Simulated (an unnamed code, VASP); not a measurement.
**Ti3W2 in VASP and in the unnamed code**

File INCAR:

```
PREC = Accurate
ENCUT = 520
EDIFF = 1E-6
ISMEAR = 0
SIGMA = 0.1
LREAL = False
LASPH = True
NELM = 100
ALGO = Normal
ISIF = 2
LWAVE = False
LCHARG = False
GGA = PE
NBANDS = 40
```

The input KPOINTS:

```
Automatic mesh
0
Gamma
  6 6 6
```

Contents of POSCAR:

```
Ti3W2
1.0
    1.5856696200      0.9154867800      7.6881449800
   -1.5856696200      0.9154867800      7.6881449800
    0.0000000000     -1.8309735600      7.6881449800
Ti W
3 2
Direct
    0.7794186500      0.7794186500      0.7794186500
    0.2205813500      0.2205813500      0.2205813500
    0.0000000000      0.0000000000      0.0000000000
    0.6119155300      0.6119155300      0.6119155300
    0.3880844700      0.3880844700      0.3880844700
```

Input for the unnamed code:

```yaml
crystal:
  lattice:
    - [1.58566962, 0.91548678, 7.68814498]
    - [-1.58566962, 0.91548678, 7.68814498]
    - [0.0, -1.83097356, 7.68814498]
  atoms:
    - { symbol: Ti, position: [0.77941865, 0.77941865, 0.77941865] }
    - { symbol: Ti, position: [0.22058135, 0.22058135, 0.22058135] }
    - { symbol: Ti, position: [0.0, 0.0, 0.0] }
    - { symbol: W, position: [0.61191553, 0.61191553, 0.61191553] }
    - { symbol: W, position: [0.38808447, 0.38808447, 0.38808447] }
basis:
  ecutwfc: 420
kpoints:
  mp_grid: { grid: [6, 6, 6] }
hamiltonian:
  xc: pbe
scf:
  occupations: { method: gaussian, width: 0.1 }
  lower_state_search: "off"
output:
  forces: true
  stress: true
  eigenvalues: true
```

Change from the starting cell: species swapped into the Hf3N2 type (R-3m, No. 166).

Alike in both runs: task single point; functional PBE; k mesh 6 × 6 × 6; occupations gaussian, width 0.1 eV; no spin polarisation.

|  | VASP | unnamed code |
| --- | --- | --- |
| version | VASP 6.6.1 | unnamed code |
| potentials or method | VASP PAW PBE potentials, release 64 (Ti_sv, W_sv) | scalar-relativistic, plane waves, PAW |
| plane-wave cutoff (eV) | 520 | 420 |
| valence electrons in the cell | 64 | 64 |

The unnamed code gave:

* gap on the k mesh at the Fermi level (eV): none
* rms of the force components (eV/Å): 3.021

Estimate VASP's values.

gap on the k mesh at the Fermi level (eV): none; rms of the force components (eV/Å): 3.100.

Atom by atom the forces differ by 0.083 eV/Å (rms over components). A gap of «none» marks a metal or a gap that the smearing closes.

The k mesh is coarse, so the values compare programs but aren't converged. Neither program's run includes spin-orbit coupling.

How long it took:

|  | VASP | unnamed code |
| --- | --- | --- |
| wall time | not given | 5.6 s |
| run on | 1 core | 1 thread |
| processor | Intel Xeon 6975P-C (Granite Rapids) | Intel Xeon at 2.7 GHz |
| launch command | `mpirun -np 1 vasp_std > vasp.out` | `dft run input.yaml --threads 1 --pin off --max-ram 2560MiB --backend cpu --events-out ev --progress --plain --runs-dir out` |

Each run was timed once on a shared host, so it is rough. A time includes anything else that the run computed. The unnamed code was a development build.
